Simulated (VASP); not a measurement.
# CuF (P6_3/mmc) in VASP: a series of runs, part 2 of 3

VASP 6.6.1. Earlier steps stand in the parts before.

### Step 4. Relaxation of cell and atoms, PBEsol

This run uses another cell than the first one, of 14.93 Å³/atom.

INCAR

```
PREC = Accurate
ENCUT = 600
EDIFF = 1E-6
ISMEAR = -1
SIGMA = 0.02
LREAL = F
LASPH = T
NELM = 60
ALGO = Normal
ISIF = 3
LWAVE = F
LCHARG = F
GGA = PS
IBRION = 2
NSW = 80
EDIFFG = -0.005
```

KPOINTS

```
regular mesh
0
Gamma
  12 12 4
```

POSCAR

```
CuF
1.0
    3.5358154456      0.0000000000      0.0000000000
   -1.7679077228      3.0621059989      0.0000000000
    0.0000000000      0.0000000000      5.5153185652
Cu F
2 2
Direct
    0.3333333333      0.6666666667      0.2500000000
    0.6666666667      0.3333333333      0.7500000000
    0.6666666667      0.3333333333      0.2500000000
    0.3333333333      0.6666666667      0.7500000000
```

Potentials or basis: VASP PAW PBE potentials, release 64 (Cu, F).

Run with:

```sh
$ cat potpaw_PBE.64/Cu/POTCAR potpaw_PBE.64/F/POTCAR > POTCAR
$ mpirun -np 1 vasp_std > vasp.out
```

OUTCAR:

```text
PREC = Accurate
   ENCUT = 600
   EDIFF = 1E-6
   ISMEAR = -1
   LREAL = F
   LASPH = T
   NELM = 60
   ISIF = 3
   GGA = PS
   IBRION = 2
   NSW = 80
   EDIFFG = -0.005

 ion  position               nearest neighbor table
   1  0.333  0.667  0.250-   3 2.04   3 2.04   3 2.04
   2  0.667  0.333  0.750-   4 2.04   4 2.04   4 2.04
   3  0.667  0.333  0.250-   1 2.04   1 2.04   1 2.04
   4  0.333  0.667  0.750-   2 2.04   2 2.04   2 2.04

  LATTYP: Found a hexagonal cell.
 ALAT       =     3.5358154456
 C/A-ratio  =     1.5598434506

  Lattice vectors:

 A1 = (   3.5358154456,   0.0000000000,   0.0000000000)
 A2 = (  -1.7679077228,   3.0621059989,   0.0000000000)
 A3 = (   0.0000000000,   0.0000000000,   5.5153185652)

Analysis of symmetry for initial positions (statically):
=====================================================================
 Subroutine PRICEL returns:
 Original cell was already a primitive cell.

 Routine SETGRP: Setting up the symmetry group for a
 hexagonal supercell.

 Subroutine GETGRP returns: Found 24 space group operations
 (whereof 12 operations were pure point group operations)
 out of a pool of 24 trial point group operations.

The static configuration has the point symmetry D_3d.
 The point group associated with its full space group is D_6h.

Analysis of symmetry for dynamics (positions and initial velocities):
=====================================================================
 Subroutine PRICEL returns:
 Original cell was already a primitive cell.

 Routine SETGRP: Setting up the symmetry group for a
 hexagonal supercell.

 Subroutine GETGRP returns: Found 24 space group operations
 (whereof 12 operations were pure point group operations)
 out of a pool of 24 trial point group operations.

The dynamic configuration has the point symmetry D_3d.
 The point group associated with its full space group is D_6h.

 Subroutine INISYM returns: Found 24 space group operations
 (whereof 12 operations are pure point group operations),
 and found     1 'primitive' translations

----------------------------------------------------------------------------------------

                                     Primitive cell

  volume of cell :      59.7146

  direct lattice vectors                    reciprocal lattice vectors
     3.535815446  0.000000000  0.000000000     0.282820191  0.163286313  0.000000000
    -1.767907723  3.062105999  0.000000000     0.000000000  0.326572627  0.000000000
     0.000000000  0.000000000  5.515318565     0.000000000  0.000000000  0.181313189

  length of vectors
     3.535815446  3.535815446  5.515318565     0.326572627  0.326572627  0.181313189

  position of ions in fractional coordinates (direct lattice)
     0.333333333  0.666666667  0.250000000
     0.666666667  0.333333333  0.750000000
     0.666666667  0.333333333  0.250000000
     0.333333333  0.666666667  0.750000000

  ion indices of the primitive-cell ions
   primitive index   ion index
                 1           1
                 2           2
                 3           3
                 4           4

----------------------------------------------------------------------------------------

 KPOINTS: regular mesh

Automatic generation of k-mesh.
 Grid dimensions read from file:
 generate k-points for:   12   12    4

 Generating k-lattice:

  Cartesian coordinates                     Fractional coordinates (reciprocal lattice)
     0.023568349  0.013607193  0.000000000     0.083333333 -0.000000000  0.000000000
     0.000000000  0.027214386  0.000000000     0.000000000  0.083333333  0.000000000
     0.000000000  0.000000000  0.045328297     0.000000000  0.000000000  0.250000000

  Length of vectors
     0.027214386  0.027214386  0.045328297

  Shift w.r.t. Gamma in fractional coordinates (k-lattice)
     0.000000000  0.000000000  0.000000000

 Subroutine IBZKPT returns following result:
 ===========================================

 Found     57 irreducible k-points:

 Following reciprocal coordinates:
            Coordinates               Weight
  0.000000  0.000000  0.000000      1.000000
  0.083333  0.000000  0.000000      6.000000
  0.166667  0.000000  0.000000      6.000000
  0.250000  0.000000  0.000000      6.000000
  0.333333  0.000000  0.000000      6.000000
  0.416667 -0.000000  0.000000      6.000000
[... 16 lines left out ...]
  0.250000  0.000000  0.250000     12.000000
  0.333333  0.000000  0.250000     12.000000
 [... further k-points ...]
   k-points           NKPTS =     57   k-points in BZ     NKDIM =     57   number of bands    NBANDS=     22
   number of dos      NEDOS =    301   number of ions     NIONS =      4
   total plane-waves  NPLWV =  37632
   dimension x,y,z NGX =    28 NGY =   28 NGZ =   48
   dimension x,y,z NGXF=    56 NGYF=   56 NGZF=   96
   ions per type =               2   2
   NGX,Y,Z   is equivalent  to a cutoff of  13.16, 13.16, 14.47 a.u.
   NGXF,Y,Z  is equivalent  to a cutoff of  26.33, 26.33, 28.94 a.u.
 SYSTEM =  unknown system
   PREC   = accura    normal or accurate (medium, high low for compatibility)
   ISTART =      0    job   : 0-new  1-cont  2-samecut
   ICHARG =      2    charge: 1-file 2-atom 10-const
   ISPIN  =      1    spin polarized calculation?
   LNONCOLLINEAR =      F non collinear calculations
   LSORBIT =      F    spin-orbit coupling
   LASPH  =      T    aspherical Exc in radial PAW
   ENCUT  =  600.0 eV  44.10 Ry    6.64 a.u.   7.06  7.06 11.02*2*pi/ulx,y,z
   NELM   =     60;   NELMIN=  2; NELMDL= -5     # of ELM steps
   EDIFF  = 0.1E-05   stopping-criterion for ELM
   LREAL  =      F    real-space projection
   EDIFFG = -.5E-02   stopping-criterion for IOM
   NSW    =     80    number of steps for IOM
   IBRION =      2    ionic relax: 0-MD 1-quasi-New 2-CG
   NFREE  =      1    steps in history (QN), initial steepest desc. (CG)
   ISIF   =      3    stress and relaxation
   ISYM   =      2    0-nonsym 1-usesym 2-fastsym
   POTIM  = 0.5000    time-step for ionic-motion
   TEBEG  =    0.0;   TEEND  =   0.0 temperature during run
   PSTRESS=    0.0 pullay stress
   NELECT =      36.0000    total number of electrons
   NUPDOWN=      -1.0000    fix difference up-down
   EMIN   =  10.00;   EMAX   =-10.00  energy-range for DOS
   EFERMI =   0.00;   METHOD = LEGACY
   ISMEAR =    -1;   SIGMA  =   0.02  broadening in eV -4-tet -1-fermi 0-gaus
   EFERMI_NEDOS =   21; number of points for ismear=-14 and -15
   IALGO  =     38    algorithm
   IMIX   =      4    mixing-type and parameters
     AMIX     =   0.40;   BMIX     =  1.00
     AMIX_MAG =   1.60;   BMIX_MAG =  1.00
  volume/ion in A,a.u.               =      14.93       100.74
  Fermi-wavevector in a.u.,A,eV,Ry     =   1.382979  2.613451 26.022916  1.912630
  Thomas-Fermi vector in A             =   2.507620
   LORBIT       =      0    0 simple, 1 ext, 2 COOP (PROOUT), +10 PAW based schemes
   GGA     = PS    functional components
   LHFCALC =     F    Hartree Fock is set to
   AEXX    =    0.0000 exact exchange contribution
   IVDW    =     0    specifies the selected vdW correction
   LEPSILON=     F    determine dielectric tensor
   LRPA    =     F    only Hartree local field effects (RPA)
 conjugate gradient relaxation of ions
 non-spin polarized calculation
  energy-cutoff  :      600.00
  volume of cell :       59.71
 maximum number of plane-waves:      2008
   NGX = 15   NGY = 15   NGZ = 23

--------------------------------------- Ionic step        1  -------------------------------------------

 number of electron      35.9999990 magnetization

 Free energy of the ion-electron system (eV)
  ---------------------------------------------------
  ext. energy  EPLUGINS =         0.00000000
  ---------------------------------------------------
  free energy    TOTEN  =       -15.32448076 eV

  energy without entropy =      -15.31958575  energy(sigma->0) =      -15.32203325

 E-fermi :   2.3492     XC(G=0):  -9.7940

 val. band max:        2.3483734528   @ k =   0.1667   0.0000   0.0000
 cond. band min:       2.3595257014   @ k =   0.0000   0.0000   0.0000
 fundamental gap:      0.0111522486
 Fermi energy:         2.3492357238

 k-point     1 :       0.0000    0.0000    0.0000
  band No.  band energies     occupation
      1     -21.9617      2.00000
      2     -21.8174      2.00000
      3      -4.1540      2.00000
      4      -4.1540      2.00000
      5      -4.1055      2.00000
      6      -4.0326      2.00000
[... 698 lines left out ...]
  FREE ENERGIE OF THE ION-ELECTRON SYSTEM (eV)
  ---------------------------------------------------
  free  energy   TOTEN  =       -15.3765137197 eV

  energy  without entropy=      -15.3716511654  energy(sigma->0) =      -15.37408244

[... ionic steps 4 to 13 ...]

--------------------------------------- Ionic step       14  -------------------------------------------

 number of electron      35.9999984 magnetization

------------------------ aborting loop because EDIFF is reached ----------------------------------------
[... 71 lines left out ...]
--------------------------------------- Ionic step       16  -------------------------------------------

 number of electron      35.9999983 magnetization

 Free energy of the ion-electron system (eV)
  ---------------------------------------------------
  ext. energy  EPLUGINS =         0.00000000
  ---------------------------------------------------
  free energy    TOTEN  =       -15.40666804 eV

  energy without entropy =      -15.40148926  energy(sigma->0) =      -15.40407865

 E-fermi :   3.2081     XC(G=0): -10.3891

 val. band max:        3.2053907915   @ k =   0.0833   0.0000   0.0000
 cond. band min:       3.2191958656   @ k =   0.0000   0.0000   0.0000
 fundamental gap:      0.0138050741
 Fermi energy:         3.2081008150

 k-point     1 :       0.0000    0.0000    0.0000
  band No.  band energies     occupation
      1     -21.4903      2.00000
      2     -21.2390      2.00000
      3      -3.8512      2.00000
      4      -3.6363      2.00000
      5      -3.6363      2.00000
      6      -3.4315      2.00000
[... 622 lines left out ...]
  FREE ENERGIE OF THE ION-ELECTRON SYSTEM (eV)
  ---------------------------------------------------
  free  energy   TOTEN  =       -15.4066680359 eV

  energy  without entropy=      -15.4014892555  energy(sigma->0) =      -15.40407865

 reached required accuracy - stopping structural energy minimisation
```

OSZICAR:

```text
N       E                     dE             d eps       ncg     rms          rms(c)
DAV:   1     0.384114942114E+03    0.38411E+03   -0.19364E+04  2524   0.254E+03
DAV:   2     0.449584499587E+02   -0.33916E+03   -0.32516E+03  2586   0.462E+02
[... 144 lines left out ...]
  15 F= -.15406668E+02 E0= -.15404078E+02  d E =-.113018E-04
       N       E                     dE             d eps       ncg     rms          rms(c)
DAV:   1    -0.154066770623E+02   -0.94522E-05   -0.40940E-04  2556   0.204E-01    0.209E-02
DAV:   2    -0.154066715384E+02    0.55239E-05   -0.17702E-05  3516   0.762E-02    0.122E-02
DAV:   3    -0.154066691235E+02    0.24149E-05   -0.62759E-06  2412   0.599E-02    0.772E-03
DAV:   4    -0.154066679538E+02    0.11697E-05   -0.30136E-06  1690   0.390E-02    0.772E-04
DAV:   5    -0.154066680359E+02   -0.82080E-07   -0.81120E-07  1254   0.965E-03
  16 F= -.15406668E+02 E0= -.15404079E+02  d E =-.114043E-04
```

CONTCAR:

```text
CuF
   1.00000000000000
     3.5012905112537434    0.0000000000000000    0.0000000000000000
    -1.7506452556268717    3.0322065286947977    0.0000000000000000
    -0.0000000000000000    0.0000000000000000    5.0433380278872715
  Cu              F
     2     2
Direct
     0.3333333332999970    0.6666666667000030    0.2500000000000000
     0.6666666667000030    0.3333333332999970    0.7500000000000000
     0.6666666667000030    0.3333333332999970    0.2500000000000000
     0.3333333332999970    0.6666666667000030    0.7500000000000000

  0.00000000E+00  0.00000000E+00  0.00000000E+00
  0.00000000E+00  0.00000000E+00  0.00000000E+00
  0.00000000E+00  0.00000000E+00  0.00000000E+00
  0.00000000E+00  0.00000000E+00  0.00000000E+00
```

Wall time 6.4 min (1 thread of Intel Xeon 6975P-C (Granite Rapids), shared host); peak memory 0.24 GiB.

What came out:

```
Free energy                           : -15.4067 eV
Relaxed volume                        : 13.39 Å³/atom
Relaxed cell                          : a = 3.501 Å, b = 3.501 Å, c = 5.043 Å, α = 90.00°, β = 90.00°, γ = 120.00°
Space group after relaxing (to 0.1 Å) : P6_3/mmc (No. 194)
Energy gained by relaxing             : 20.5 meV/atom
Ionic steps                           : 16
Pressure after relaxing               : 0.0 GPa
Band gap on the k mesh                : zero (bands 18 and 19 overlap by 0.06 eV)
```

Step by step:
```
step  energy change (eV)  largest force (eV/Å)  pressure (GPa)  volume (Å³)
   1              0.0000                0.0000           -4.08        59.71
   2             -0.0517                0.0000           -0.61        56.49
   3             -0.0520                0.0000           -0.21        56.24
   4             -0.0581                0.0000           -0.22        55.87
   5             -0.0729                0.0000            0.01        54.72
   6             -0.0779                0.0000            1.26        52.39
   7             -0.0808                0.0000            0.62        53.32
   8             -0.0804                0.0000           -0.89        54.15
   9             -0.0820                0.0000           -0.08        53.70
  10             -0.0820                0.0000           -0.06        53.69
  11             -0.0820                0.0000           -0.05        53.68
  12             -0.0821                0.0000           -0.07        53.63
  13             -0.0822                0.0000            0.15        53.48
  14             -0.0822                0.0000            0.08        53.53
  15             -0.0822                0.0000           -0.08        53.55
  16             -0.0822                0.0000           -0.01        53.54
```

Final structure:
```cif
data_structure
_symmetry_space_group_name_H-M 'P 1'
_symmetry_Int_Tables_number 1
_cell_length_a 3.5013
_cell_length_b 3.5013
_cell_length_c 5.0433
_cell_angle_alpha 90.000
_cell_angle_beta 90.000
_cell_angle_gamma 120.000
_cell_volume 53.54
loop_
_atom_site_label
_atom_site_type_symbol
_atom_site_fract_x
_atom_site_fract_y
_atom_site_fract_z
_atom_site_occupancy
Cu1 Cu 0.33333 0.66667 0.25000 1
Cu2 Cu 0.66667 0.33333 0.75000 1
F1 F 0.66667 0.33333 0.25000 1
F2 F 0.33333 0.66667 0.75000 1
```

Caveat: semilocal functionals underestimate gaps, and a narrow one can read as zero; the PAW data sets were made with another functional, which shifts forces and pressure a little. With open d or f shells a metallic result of PBEsol can be an artefact of self-interaction; +U or a hybrid may open a gap.

### Step 5. Relaxation of cell and atoms, LDA

This run uses another cell than the first one, of 14.93 Å³/atom.

INCAR

```
PREC = Accurate
ENCUT = 600
EDIFF = 1E-6
ISMEAR = -1
SIGMA = 0.02
LREAL = False
LASPH = True
NELM = 60
ALGO = Normal
ISIF = 3
LWAVE = False
LCHARG = False
IBRION = 2
NSW = 80
EDIFFG = -0.005
```

KPOINTS

```
Automatic mesh
0
Gamma
  12 12 4
```

POSCAR is that of step 4.

Potentials or basis: VASP PAW LDA potentials, release 64 (Cu, F).

Run with:

```sh
$ cat potpaw_LDA.64/Cu/POTCAR potpaw_LDA.64/F/POTCAR > POTCAR
$ mpirun -np 1 vasp_std > vasp.out
```

It took 5.9 min on 1 thread of Intel Xeon 6975P-C (Granite Rapids), shared host; peak memory 0.22 GiB.

Results (log left out):

| Property | Result |
| --- | --- |
| Free energy | -16.9989 eV |
| Relaxed volume | 12.52 Å³/atom |
| Relaxed cell | a = 3.447 Å, b = 3.447 Å, c = 4.869 Å, α = 90.00°, β = 90.00°, γ = 120.00° |
| Space group after relaxing (to 0.1 Å) | P6_3/mmc (No. 194) |
| Energy gained by relaxing | 66.0 meV/atom |
| Ionic steps | 13 |
| Pressure after relaxing | 0.0 GPa |
| Band gap on the k mesh | zero (bands 18 and 19 overlap by 0.06 eV) |

Step by step:
| step | energy change (eV) | largest force (eV/Å) | pressure (GPa) | volume (Å³) |
| --- | --- | --- | --- | --- |
| 1 | 0.0000 | 0.0000 | -8.31 | 59.71 |
| 2 | -0.1963 | 0.0000 | -0.30 | 53.26 |
| 3 | -0.1964 | 0.0000 | -0.43 | 53.36 |
| 4 | -0.2132 | 0.0000 | -0.29 | 52.76 |
| 5 | -0.2509 | 0.0000 | 0.35 | 50.93 |
| 6 | -0.2117 | 0.0000 | 4.94 | 47.12 |
| 7 | -0.2596 | 0.0000 | 1.15 | 49.93 |
| 8 | -0.2601 | 0.0000 | 1.37 | 49.64 |
| 9 | -0.2594 | 0.0000 | -1.58 | 50.85 |
| 10 | -0.2639 | 0.0000 | -0.10 | 50.21 |
| 11 | -0.2639 | 0.0000 | -0.02 | 50.20 |
| 12 | -0.2640 | 0.0000 | -0.08 | 50.17 |
| 13 | -0.2640 | 0.0000 | -0.05 | 50.09 |

Final structure:
```xyz
4
Lattice="3.4465 0.0000 0.0000 -1.7233 2.9848 0.0000 0.0000 0.0000 4.8693" Properties=species:S:1:pos:R:3 pbc="T T T"
Cu    0.0000    1.9899    1.2173
Cu    1.7233    0.9949    3.6519
F     1.7233    0.9949    1.2173
F     0.0000    1.9899    3.6519
```

Levels at points of the mesh, in eV from the Fermi level:
```tsv
k point	band 16	band 17	band 18	band 19	band 20	band 21
(0.00, 0.00, 0.00)	0.01	0.01	0.04	0.04	4.00	5.48
(0.50, 0.00, 0.00)	-0.76	-0.69	-0.60	3.38	4.13	6.87
(0.00, 0.00, 0.50)	0.02	0.02	0.02	0.76	0.76	9.93
(0.50, 0.00, 0.50)	-0.66	-0.46	-0.46	4.14	4.14	5.47
```

Caveat: the volume moved by over 15 % at a fixed basis, so the end points are rough; semilocal functionals underestimate gaps, and a narrow one can read as zero.

(Part 2 of 3 ends here.)
